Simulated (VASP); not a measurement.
Set up this calculation in VASP 6.6.1, as the native input.

```yaml
Task: single point
Functional: PBEsol
Potentials_or_basis: VASP PAW PBE potentials, release 64 (Zr_sv)
Cutoff: 520 eV
k_mesh: 18 × 18 × 18
Occupations: gaussian, width 0.15 eV
Spin: no spin polarisation
Dipole_correction: no
Further_INCAR_settings: ALGO = Normal; EDIFF = 1e-06; NBANDS = 12
```

The structure of Zr lies in POSCAR:

```
Zr
1.0
    0.0000000000      2.3452000000      2.0746000000
    2.3452000000      0.0000000000      2.0746000000
    2.3452000000      2.3452000000      0.0000000000
Zr
1
Direct
    0.0000000000      0.0000000000      0.0000000000
```

This cell differs from its parent crystal: strain +0.040 along x and y, -0.080 along z.

One way to write it, as run:

INCAR

```
SYSTEM = Zr
  PREC = Accurate
  ENCUT = 520
  EDIFF = 1E-6
  ISMEAR = 0
  SIGMA = 0.15
  LREAL = .False.
  LASPH = .True.
  NELM = 100
  ALGO = Normal
  ISIF = 2
  LWAVE = .False.
  LCHARG = .False.
  GGA = PS
  NBANDS = 12
```

KPOINTS

```
regular mesh
0
Gamma
  18 18 18
  0 0 0
```

Potentials or basis: VASP PAW PBE potentials, release 64 (Zr_sv).

Launch:

```bash
$ cat potpaw_PBE.64/Zr_sv/POTCAR > POTCAR
$ mpirun -np 1 vasp_std > vasp.out
```

Results of the run:

```json
{
 "Pressure": "-2.6 GPa",
 "Band gap on the k mesh": "zero (bands 6 and 7 overlap by 1.69 eV)"
}
```

Caveat: the cell differs from its parent crystal (strain +0.040 along x and y, -0.080 along z); the PAW data sets were made with another functional, which shifts forces and pressure a little.

It took 57 s on 1 thread of Intel(R) Xeon(R) 6975P-C (Granite Rapids), with other jobs on the host, peak memory 0.24 GiB.
